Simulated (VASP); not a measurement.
Set up this calculation in VASP 6.6.1, as the native input.

- Task: single point
- Functional: r2SCAN
- Potentials or basis: VASP PAW PBE potentials, release 64 (Ba_sv, F, Cr_pv)
- Cutoff: 520 eV
- k mesh: 5 × 5 × 5
- Occupations: fermi-dirac, width 0.1 eV
- Spin: no spin polarisation
- Dipole correction: no
- Further INCAR settings: ALGO = Normal; EDIFF = 1e-06; NBANDS = 42

The system is BaCrF6.

```xyz
8
Lattice="3.6797 2.1245 2.3892 -3.6797 2.1245 2.3892 0.0000 -4.2489 2.3892" Properties=species:S:1:pos:R:3 pbc="T T T"
Ba    0.0000    0.0000    3.5838
F    -2.3440    1.3533    3.3855
F     0.0000   -2.7066    3.3855
F     2.3440    1.3533    3.3855
F     2.3440   -1.3533    3.7821
F    -2.3440   -1.3533    3.7821
F     0.0000    2.7066    3.7821
Cr    0.0000    0.0000    0.0000
```

One way to write it, as run:

POSCAR

```
BaCrF6
1.0
    3.6796965000      2.1244723700      2.3891915800
   -3.6796965000      2.1244723700      2.3891915800
    0.0000000000     -4.2489447400      2.3891915800
Ba F Cr
1 6 1
Direct
    0.5000000000      0.5000000000      0.5000000000
    0.2600000000      0.8970000000      0.2600000000
    0.2600000000      0.2600000000      0.8970000000
    0.8970000000      0.2600000000      0.2600000000
    0.7400000000      0.1030000000      0.7400000000
    0.1030000000      0.7400000000      0.7400000000
    0.7400000000      0.7400000000      0.1030000000
    0.0000000000      0.0000000000      0.0000000000
```

INCAR.step1

```
PREC = Accurate
ENCUT = 520
ISMEAR = -1
SIGMA = 0.1
LREAL = False
LASPH = True
NELM = 100
NBANDS = 42
GGA = PE
ALGO = Normal
EDIFF = 1E-4
LWAVE = True
LCHARG = False
```

INCAR.step2

```
PREC = Accurate
ENCUT = 520
EDIFF = 1E-6
ISMEAR = -1
SIGMA = 0.1
LREAL = False
LASPH = True
NELM = 100
ALGO = Normal
ISIF = 2
LWAVE = False
LCHARG = False
METAGGA = R2SCAN
LMIXTAU = True
NBANDS = 42
ISTART = 1
```

KPOINTS

```
regular mesh
0
Gamma
  5 5 5
```

Potentials or basis: VASP PAW PBE potentials, release 64 (Ba_sv, F, Cr_pv).

The run is started by

```bash
$ cat potpaw_PBE.64/Ba_sv/POTCAR potpaw_PBE.64/F/POTCAR potpaw_PBE.64/Cr_pv/POTCAR > POTCAR
$ cp INCAR.step1 INCAR
$ mpirun -np 1 vasp_std > vasp.out
$ cp INCAR.step2 INCAR
$ mpirun -np 1 vasp_std > vasp.out
```

It gave:

The pressure is -1.1 GPa and the largest force is 0.696 eV/Å.

Caveat: the PAW data sets were made with another functional, which shifts forces and pressure a little; the run has no spin polarisation.

Wall time 5.8 min on 1 thread of Intel(R) Xeon(R) Platinum 8488C (Sapphire Rapids), with other jobs on the host, peak memory 0.25 GiB.
